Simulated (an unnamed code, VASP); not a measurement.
## Two plane-wave programs on Rh

Contents of INCAR:

```
SYSTEM = Rh
  ALGO = Fast
  EDIFF = 1E-6
  ENCUT = 520
  GGA = PS
  ISIF = 2
  ISMEAR = 0
  LASPH = .TRUE.
  LCHARG = .FALSE.
  LREAL = .FALSE.
  LWAVE = .FALSE.
  NBANDS = 22
  NELM = 100
  PREC = Accurate
  SIGMA = 0.15
```

Contents of KPOINTS:

```
k-points
0
G
  18 18 12
  0 0 0
```

POSCAR

```
Rh
1.0
    2.6900143566      0.0000000000      0.0000000000
   -1.3450071783      2.3296207694      0.0000000000
    0.0000000000      0.0000000000      4.4284890000
Rh
2
Direct
    0.6666666667      0.3333333333      0.7500000000
    0.3333333333      0.6666666667      0.2500000000
```

Input for the unnamed code:

```yaml
crystal:
  lattice:
    - [2.6900143566, 0.0, 0.0]
    - [-1.3450071783, 2.3296207694, 0.0]
    - [0.0, 0.0, 4.428489]
  atoms:
    - { symbol: Rh, position: [0.6666666667, 0.3333333333, 0.75] }
    - { symbol: Rh, position: [0.3333333333, 0.6666666667, 0.25] }
basis:
  ecutwfc: 420
kpoints:
  mp_grid: { grid: [18, 18, 12] }
hamiltonian:
  xc: pbesol
scf:
  occupations: { method: gaussian, width: 0.15 }
output:
  forces: true
  stress: true
  eigenvalues: true
```

Change from the starting cell: strain -0.015 along x and y, +0.000 along z, atoms carried along.

Alike in both runs: task single point; functional PBEsol; k mesh 18 × 18 × 12; occupations gaussian, width 0.15 eV; no spin polarisation.

```csv
,VASP,unnamed code
version,VASP 6.6.1,unnamed code
potentials or method,"VASP PAW PBE potentials, release 64 (Rh_pv)","scalar-relativistic, plane waves, PAW"
plane-wave cutoff (eV),520,420
valence electrons in the cell,30,34
```

```tsv
	VASP	unnamed code	unnamed code less VASP
gap on the k mesh at the Fermi level (eV)	none	none	-
pressure (GPa)	-6.4	-6.4	-0.03
traceless stress, the component that is largest in VASP (GPa)	-3.77	-3.78	-0.007
```

VASP's potentials were made for PBE, not for PBEsol. A gap of «none» marks a metal or a gap that the smearing closes. The functional is the same, so the differences come from potentials, cutoffs and numerics. VASP's potentials hold 30 valence electrons a cell and the unnamed code's 34, so a difference there can come from the potentials and not from the codes.

Run times:

|  | unnamed code | VASP |
| --- | --- | --- |
| wall time | 5.7 s | not given |
| run on | 1 thread | 1 core |
| processor | AMD EPYC 7R43 (Zen 3) | AMD EPYC 9R45 (Zen 5) |
| launch command | `dft run input.yaml --threads 1 --pin off --max-ram 2560MiB --backend cpu --events-out ev --progress --plain --runs-dir out` | `mpirun -np 1 vasp_std > vasp.out` |

Each run was timed once on a shared host, so it is rough. A run may also have computed things that aren't shown. The unnamed code was a development build. These times show the scale of the cost.
